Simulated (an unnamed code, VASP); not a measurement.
## Sn in VASP and in the unnamed code

```xyz
1
Lattice="-1.9515 1.9515 1.8662 1.9515 -1.9515 1.8662 1.9515 1.9515 -1.8662" Properties=species:S:1:pos:R:3 pbc="T T T"
Sn    0.0000    0.0000    0.0000
```

Change from the starting cell: strain +0.030 along x and y, -0.015 along z, atoms carried along.

Alike in both runs: task single point; functional r2SCAN; k mesh 18 × 18 × 18; occupations gaussian, width 0.15 eV; no spin polarisation.

|  | VASP | unnamed code |
| --- | --- | --- |
| version | VASP 6.6.1 | unnamed code |
| potentials or method | VASP PAW PBE potentials, release 64 (Sn_d) | scalar-relativistic, plane waves, PAW |
| plane-wave cutoff (eV) | 520 | 500 |
| valence electrons in the cell | 14 | 14 |

The unnamed code gave:

| Property | Result |
| --- | --- |
| gap on the k mesh at the Fermi level (eV) | none |
| pressure (GPa) | -2.4 |
| traceless stress, the component that is largest in VASP (GPa) | -0.66 |

**Question.** What did VASP give for the same quantities?

**Answer.** gap on the k mesh at the Fermi level (eV): none; pressure (GPa): -2.4; traceless stress, the component that is largest in VASP (GPa): -0.65.

VASP's potentials were made for PBE, not for r2SCAN. A gap of «none» marks a metal or a gap that the smearing closes. The functional is the same, so the differences come from potentials, cutoffs and numerics.

How long it took:

- unnamed code: 34 s of wall time on 1 thread of an AMD EPYC (Zen 3), started by `dft run input.yaml --threads 1 --pin off --max-ram 2560MiB --backend cpu --events-out ev --progress --plain --runs-dir out`.

Each run was timed once on a host shared with other jobs, which can slow it. A time includes anything else that the run computed. The unnamed code was a development build. These times show the scale of the cost.
